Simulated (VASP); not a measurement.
# Ti5C in VASP: relaxation of the atoms with LDA

Aim: the relaxation of the atoms of Ti5C with LDA.

All numbers are computed with VASP 6.6.1; they aren't measurements. Logs are shortened: lines on timing, memory, paths and dates and some standing lists are left out, and cuts for length are marked.

## 1. The cell of the first run

The cell holds a slab with vacuum, 6 atoms: a = 2.864 Å, b = 2.864 Å, c = 24.491 Å, α = 90.00°, β = 90.00°, γ = 120.00°.

## 2. Relaxation of the atoms, LDA

File INCAR:

```
PREC = Accurate ; ENCUT = 520
EDIFF = 1E-6 ; ISMEAR = 0
SIGMA = 0.1 ; LREAL = F
LASPH = T ; NELM = 80
ALGO = Fast ; ISIF = 2
LWAVE = F ; LCHARG = F
LDIPOL = T ; IDIPOL = 3
DIPOL = 0.5 0.5 0.388 ; IBRION = 2
NSW = 36 ; EDIFFG = -0.025
```

File KPOINTS:

```
regular mesh
0
Gamma
  9 9 1
```

File POSCAR:

```
Ti5C
1.0
    2.8641158414      0.0000000000      0.0000000000
   -1.4320579207      2.4803970780      0.0000000000
    0.0000000000      0.0000000000     24.4912544910
Ti C
5 1
Selective dynamics
Direct
    0.6666666667      0.3333333333      0.1633236060  F F F
    0.3333333333      0.6666666667      0.2559153301  F F F
    0.6666666667      0.3333333333      0.3495150200  F F F
    0.3333333333      0.6666666667      0.4443907180  F F F
    0.6666666667      0.3333333333      0.5304446326  F F F
    0.6666666667      0.8333333333      0.5867912767  F F T
```

Potentials or basis: VASP PAW LDA potentials, release 64 (Ti_sv, C).

Launch:

```
$ cat potpaw_LDA.64/Ti_sv/POTCAR potpaw_LDA.64/C/POTCAR > POTCAR
$ mpirun -np 1 vasp_std > vasp.out
```

OUTCAR:

```text
PREC = Accurate
   ENCUT = 520
   EDIFF = 1E-6
   ISMEAR = 0
   LREAL = F
   LASPH = T
   NELM = 80
   ISIF = 2
   IBRION = 2
   NSW = 36
   EDIFFG = -0.025

 ion  position               nearest neighbor table
   1  0.667  0.333  0.163-   2 2.81   2 2.81   2 2.81
   2  0.333  0.667  0.256-   1 2.81   1 2.81   1 2.81   3 2.83   3 2.83   3 2.83
   3  0.667  0.333  0.350-   2 2.83   2 2.83   2 2.83   4 2.85   4 2.85   4 2.85
   4  0.333  0.667  0.444-   5 2.68   5 2.68   5 2.68   3 2.85   3 2.85   3 2.85
   5  0.667  0.333  0.530-   6 1.99   6 1.99   4 2.68   4 2.68   4 2.68
   6  0.667  0.833  0.587-   5 1.99   5 1.99

  LATTYP: Found a hexagonal cell.
 ALAT       =     2.8641158414
 C/A-ratio  =     8.5510698056

  Lattice vectors:

 A1 = (   2.8641158414,   0.0000000000,   0.0000000000)
 A2 = (  -1.4320579207,   2.4803970780,   0.0000000000)
 A3 = (   0.0000000000,   0.0000000000,  24.4912544910)

Analysis of symmetry for initial positions (statically):
=====================================================================
 Subroutine PRICEL returns:
 Original cell was already a primitive cell.

 Routine SETGRP: Setting up the symmetry group for a
 hexagonal supercell.

 Subroutine GETGRP returns: Found  2 space group operations
 (whereof  2 operations were pure point group operations)
 out of a pool of 24 trial point group operations.

The static configuration has the point symmetry C_1h.

Analysis of symmetry for dynamics (positions and initial velocities):
=====================================================================
 Subroutine PRICEL returns:
 Original cell was already a primitive cell.

 Routine SETGRP: Setting up the symmetry group for a
 hexagonal supercell.

 Subroutine GETGRP returns: Found  2 space group operations
 (whereof  2 operations were pure point group operations)
 out of a pool of 24 trial point group operations.

The dynamic configuration has the point symmetry C_1h.

Analysis of constrained symmetry for selective dynamics:
=====================================================================
 Subroutine PRICEL returns:
 Original cell was already a primitive cell.

 Routine SETGRP: Setting up the symmetry group for a
 hexagonal supercell.

 Subroutine GETGRP returns: Found  2 space group operations
 (whereof  2 operations were pure point group operations)
 out of a pool of 24 trial point group operations.

The constrained configuration has the point symmetry C_1h.

 Subroutine INISYM returns: Found  2 space group operations
 (whereof  2 operations are pure point group operations),
 and found     1 'primitive' translations

----------------------------------------------------------------------------------------

                                     Primitive cell

  volume of cell :     173.9894

  direct lattice vectors                    reciprocal lattice vectors
     2.864115841  0.000000000  0.000000000     0.349147889  0.201580628  0.000000000
    -1.432057921  2.480397078  0.000000000     0.000000000  0.403161255  0.000000000
     0.000000000  0.000000000 24.491254491     0.000000000  0.000000000  0.040830902

  length of vectors
     2.864115841  2.864115841 24.491254491     0.403161255  0.403161255  0.040830902

  position of ions in fractional coordinates (direct lattice)
     0.666666667  0.333333333  0.163323606
     0.333333333  0.666666667  0.255915330
     0.666666667  0.333333333  0.349515020
     0.333333333  0.666666667  0.444390718
     0.666666667  0.333333333  0.530444633
     0.666666667  0.833333333  0.586791277

  ion indices of the primitive-cell ions
   primitive index   ion index
                 1           1
                 2           2
                 3           3
                 4           4
                 5           5
                 6           6

----------------------------------------------------------------------------------------

 KPOINTS: regular mesh

Automatic generation of k-mesh.
 Grid dimensions read from file:
 generate k-points for:    9    9    1

 Generating k-lattice:

  Cartesian coordinates                     Fractional coordinates (reciprocal lattice)
     0.038794210  0.022397848  0.000000000     0.111111111  0.000000000  0.000000000
     0.000000000  0.044795695  0.000000000     0.000000000  0.111111111  0.000000000
     0.000000000  0.000000000  0.040830902     0.000000000  0.000000000  1.000000000

  Length of vectors
     0.044795695  0.044795695  0.040830902

  Shift w.r.t. Gamma in fractional coordinates (k-lattice)
     0.000000000  0.000000000  0.000000000

 Subroutine IBZKPT returns following result:
 ===========================================

 Found     25 irreducible k-points:

 Following reciprocal coordinates:
            Coordinates               Weight
  0.000000  0.000000  0.000000      1.000000
  0.111111  0.000000  0.000000      2.000000
  0.000000  0.111111  0.000000      4.000000
  0.222222  0.000000  0.000000      2.000000
  0.000000  0.222222  0.000000      4.000000
  0.333333  0.000000  0.000000      2.000000
[... 16 lines left out ...]
 -0.222222 -0.444444  0.000000      4.000000
  0.444444  0.333333  0.000000      4.000000
   k-points           NKPTS =     25   k-points in BZ     NKDIM =     25   number of bands    NBANDS=     38
   number of dos      NEDOS =    301   number of ions     NIONS =      6
   total plane-waves  NPLWV = 110592
   dimension x,y,z NGX =    24 NGY =   24 NGZ =  192
   dimension x,y,z NGXF=    48 NGYF=   48 NGZF=  384
   ions per type =               5   1
   NGX,Y,Z   is equivalent  to a cutoff of  13.93, 13.93, 13.03 a.u.
   NGXF,Y,Z  is equivalent  to a cutoff of  27.86, 27.86, 26.07 a.u.
 SYSTEM =  unknown system
   PREC   = accura    normal or accurate (medium, high low for compatibility)
   ISTART =      0    job   : 0-new  1-cont  2-samecut
   ICHARG =      2    charge: 1-file 2-atom 10-const
   ISPIN  =      1    spin polarized calculation?
   LNONCOLLINEAR =      F non collinear calculations
   LSORBIT =      F    spin-orbit coupling
   LASPH  =      T    aspherical Exc in radial PAW
   ENCUT  =  520.0 eV  38.22 Ry    6.18 a.u.   5.33  5.33 45.54*2*pi/ulx,y,z
   NELM   =     80;   NELMIN=  2; NELMDL= -5     # of ELM steps
   EDIFF  = 0.1E-05   stopping-criterion for ELM
   LREAL  =      F    real-space projection
   EDIFFG = -.3E-01   stopping-criterion for IOM
   NSW    =     36    number of steps for IOM
   IBRION =      2    ionic relax: 0-MD 1-quasi-New 2-CG
   NFREE  =      1    steps in history (QN), initial steepest desc. (CG)
   ISIF   =      2    stress and relaxation
   ISYM   =      2    0-nonsym 1-usesym 2-fastsym
   POTIM  = 0.5000    time-step for ionic-motion
   TEBEG  =    0.0;   TEEND  =   0.0 temperature during run
   PSTRESS=    0.0 pullay stress
   NELECT =      64.0000    total number of electrons
   NUPDOWN=      -1.0000    fix difference up-down
   EMIN   =  10.00;   EMAX   =-10.00  energy-range for DOS
   EFERMI =   0.00;   METHOD = LEGACY
   ISMEAR =     0;   SIGMA  =   0.10  broadening in eV -4-tet -1-fermi 0-gaus
   EFERMI_NEDOS =   21; number of points for ismear=-14 and -15
   IALGO  =     68    algorithm
   IMIX   =      4    mixing-type and parameters
     AMIX     =   0.40;   BMIX     =  1.00
     AMIX_MAG =   1.60;   BMIX_MAG =  1.00
  volume/ion in A,a.u.               =      29.00       195.69
  Fermi-wavevector in a.u.,A,eV,Ry     =   1.172989  2.216628 18.720294  1.375903
  Thomas-Fermi vector in A             =   2.309409
   LORBIT       =      0    0 simple, 1 ext, 2 COOP (PROOUT), +10 PAW based schemes
   GGA     = CA    functional components
   LHFCALC =     F    Hartree Fock is set to
   AEXX    =    0.0000 exact exchange contribution
   IVDW    =     0    specifies the selected vdW correction
   LEPSILON=     F    determine dielectric tensor
   LRPA    =     F    only Hartree local field effects (RPA)
 conjugate gradient relaxation of ions
 non-spin polarized calculation
 RMM-DIIS sequential band-by-band and
 Gauss-broadening in eV      SIGMA  =   0.10
  energy-cutoff  :      520.00
  volume of cell :      173.99
 maximum number of plane-waves:      4747
 NGX is ok and might be reduce to    24

--------------------------------------- Ionic step        1  -------------------------------------------

 number of electron      64.0000008 magnetization

 Free energy of the ion-electron system (eV)
  ---------------------------------------------------
  ext. energy  EPLUGINS =         0.00000000
  ---------------------------------------------------
  free energy    TOTEN  =       -48.23538394 eV

  energy without entropy =      -48.18647959  energy(sigma->0) =      -48.21093177

------------------------ aborting loop EDIFF was not reached (unconverged)  ----------------------------

  FORCE on cell =-STRESS in cart. coord.  units (eV):
  Direction    XX          YY          ZZ          XY          YZ          ZX
  --------------------------------------------------------------------------------------
  -------------------------------------------------------------------------------------
  Total       -1.0964469      0.4487092     -2.4023079     -1.3381444     -0.2277855     -0.3945360
  in kB      -10.0966047      4.1319278    -22.1215950    -12.3222706     -2.0975574     -3.6330757
  external PRESSURE =      -9.3620906 kB  Pullay stress =       0.0000000 kB
[... 141 lines left out ...]
  FREE ENERGIE OF THE ION-ELECTRON SYSTEM (eV)
  ---------------------------------------------------
  free  energy   TOTEN  =       -48.3513614205 eV

  energy  without entropy=      -48.3102720526  energy(sigma->0) =      -48.33081674

 dipolmoment           0.000000      0.000000     -0.104535 electrons x Angstroem

--------------------------------------- Ionic step        5  -------------------------------------------

 number of electron      64.0000008 magnetization

------------------------ aborting loop because EDIFF is reached ----------------------------------------
[... 35 lines left out ...]
--------------------------------------- Ionic step        6  -------------------------------------------

 number of electron      64.0000008 magnetization

 dipolmoment           0.000000      0.000000      0.072702 electrons x Angstroem

 Free energy of the ion-electron system (eV)
  ---------------------------------------------------
  ext. energy  EPLUGINS =         0.00000000
  ---------------------------------------------------
  free energy    TOTEN  =       -48.43568841 eV

  energy without entropy =      -48.39439793  energy(sigma->0) =      -48.41504317

 E-fermi :   1.5151     XC(G=0):  -6.8390

 val. band max:        1.4834983699   @ k =  -0.2222  -0.4444   0.0000
 cond. band min:       1.5159977083   @ k =  -0.1111   0.2222   0.0000
 fundamental gap:      0.0324993384
 Fermi energy:         1.5150835703

 k-point     1 :       0.0000    0.0000    0.0000
  band No.  band energies     occupation
      1     -54.6486      2.00000
      2     -54.4690      2.00000
      3     -54.3904      2.00000
      4     -54.3445      2.00000
      5     -53.5855      2.00000
      6     -31.5355      2.00000
[... 973 lines left out ...]
     37       2.0821      0.00000
     38       2.4133      0.00000

 [... further k-points ...]

------------------------ aborting loop because EDIFF is reached ----------------------------------------

 vacuum level on the upper side and lower side of the slab       (xc-potential included)         0.890        -1.023

  FORCE on cell =-STRESS in cart. coord.  units (eV):
  Direction    XX          YY          ZZ          XY          YZ          ZX
  --------------------------------------------------------------------------------------
  -------------------------------------------------------------------------------------
  Total        0.1753764      3.3748755      0.6896776     -2.7708475     -0.3573268     -0.6189082
  in kB        1.6149496     31.0774598      6.3508793    -25.5152823     -3.2904356     -5.6992010
  external PRESSURE =      13.0144296 kB  Pullay stress =       0.0000000 kB
[... 21 lines left out ...]
  FREE ENERGIE OF THE ION-ELECTRON SYSTEM (eV)
  ---------------------------------------------------
  free  energy   TOTEN  =       -48.4356884134 eV

  energy  without entropy=      -48.3943979280  energy(sigma->0) =      -48.41504317

 reached required accuracy - stopping structural energy minimisation

 vacuum level on the upper side and lower side of the slab         8.063         6.095
```

Run time: 59 min. Hardware: 1 thread of Oxide Virtual Turin-like, shared host; peak memory 0.31 GiB.

What came out:

| Item | Value |
| --- | --- |
| Free energy | -48.4357 eV |
| Energy gained by relaxing | 33.4 meV/atom |
| Ionic steps | 6 |
| Band gap on the k mesh | zero (bands 32 and 33 overlap by 1.18 eV) |

The path:
| step | energy change (eV) | largest force on free atoms (eV/Å) | pressure (GPa) |
| --- | --- | --- | --- |
| 1 | 0.0000 | 1.8215 | -0.94 |
| 2 | -0.1401 | 1.1814 | 0.04 |
| 3 | -0.1938 | 0.4338 | 0.88 |
| 4 | -0.1160 | 1.7547 | 2.86 |
| 5 | -0.2002 | 0.0609 | 1.24 |
| 6 | -0.2003 | 0.0016 | 1.30 |

Final structure:
```
Ti C
1.0
     2.86412    0.00000    0.00000
    -1.43206    2.48040    0.00000
     0.00000    0.00000   24.49125
Ti C
5 1
Direct
  0.66667 0.33333 0.16332
  0.33333 0.66667 0.25592
  0.66667 0.33333 0.34952
  0.33333 0.66667 0.44439
  0.66667 0.33333 0.53044
  0.66667 0.83333 0.57936
```

Levels at points of the mesh, in eV from the Fermi level:
```tsv
k point	band 28	band 29	band 30	band 31	band 32	band 33	band 34	band 35	band 36	band 37
(0.00, 0.00, 0.00)	-0.37	-0.17	0.21	0.54	0.68	0.71	0.74	0.75	0.77	0.86
```

The gap in the log of VASP goes by the Fermi energy; the results here count the filled bands.